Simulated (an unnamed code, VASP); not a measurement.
One calculation of Cu5Os2RuRh8, two programs

```
Cu Ru Rh Os
1.0
    -3.80793    3.74100   -3.75449
     3.81148    3.79092    3.80086
     3.79867   -3.78737   -3.79161
Cu Ru Rh Os
5 1 8 2
Direct
  0.25108 0.99964 0.74895
  0.75047 0.49808 0.74820
  0.74996 0.00042 0.25138
  0.75611 0.75727 0.50805
  0.74771 0.24279 0.99585
  0.51665 0.50335 0.01551
  0.00104 0.24945 0.75207
  0.50077 0.00120 0.49952
  0.25113 0.24811 0.50047
  0.50218 0.74892 0.75004
  0.98737 0.49827 0.49034
  0.00003 0.99884 0.00095
  0.25321 0.50193 0.25046
  0.25310 0.75072 0.00361
  0.49823 0.25061 0.24773
  0.99213 0.74650 0.24296
```

Alike in both runs: functional PBE; k mesh 3 × 3 × 3; occupations gaussian, width 0.1 eV; no spin polarisation.

The unnamed code relaxed the structure, and its values are those at the end. VASP's run is a single point on that final structure, the one shown.

```csv
,VASP,unnamed code
version,VASP 6.6.1,unnamed code
potentials or method,"VASP PAW PBE potentials, release 64 (Cu, Ru_pv, Rh_pv, Os)","scalar-relativistic, plane waves, PAW"
plane-wave cutoff (eV),520,420
valence electrons in the cell,205,279
```

```tsv
	VASP	unnamed code	unnamed code less VASP
gap on the k mesh at the Fermi level (eV)	none	none	-
pressure (GPa)	0.1	-0.1	-0.21
rms of the force components (eV/Å)	0.011	0.007	-0.0041
```

A gap of «none» marks a metal or a gap that the smearing closes. VASP's potentials hold 205 valence electrons a cell and the unnamed code's 279, so a difference there can come from the potentials and not from the codes.

The k mesh is coarse, so the values compare programs but aren't converged. Spin-orbit coupling is off throughout.

How long it took:

- unnamed code: 119 s of wall time on 4 threads of an Arm Neoverse V2, started by `dft run input.yaml --threads 4 --pin off --max-ram 9216MiB --backend cpu --events-out ev --progress --plain --runs-dir out`.

Each run was timed once on a shared host, so it is rough. The unnamed code's time covers its whole relaxation, of 5 steps. The unnamed code was a development build.
